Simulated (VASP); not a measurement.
The system is KBr.

```
K Br
1.0
     0.00000    3.30244    3.26545
     3.30244    0.00000    3.26545
     3.30244    3.30244    0.00000
K Br
1 1
Direct
  0.00000 0.00000 0.00000
  0.50000 0.50000 0.50000
```

This cell differs from its parent crystal: uniaxial z strain -1.1%.

Base run:

| Item | Value |
| --- | --- |
| Program | VASP 6.6.1 |
| Functional | r2SCAN |
| Potentials or basis | VASP PAW PBE potentials, release 64 (K_sv, Br) |
| Cutoff | 520 eV |
| k mesh | 6 × 6 × 6 |
| Occupations | gaussian, width 0.01 eV |
| Spin | no spin polarisation |

Its results: band gap on the k mesh 5.10 eV; pressure 0.2 GPa.

Task: The run is repeated on the same cell with these changes: functional from r2SCAN to HSE06; k mesh from 6 × 6 × 6 to 4 × 4 × 4. What comes out?

Result: Band gap on the k mesh 5.62 eV; pressure 0.6 GPa.

Several settings changed at once.

Caveats: the PAW data sets were made with another functional, which shifts forces and pressure a little.

Wall-clock times with 2 atoms in the input: r2SCAN single point, 3.6 min; HSE06 single point, 15 min. They ran on one MPI rank of AMD EPYC 7R43 (Zen 3). Launch command: `mpirun -np 1 vasp_std > vasp.out`. This isn't a like-for-like benchmark. The hosts were shared with other jobs.
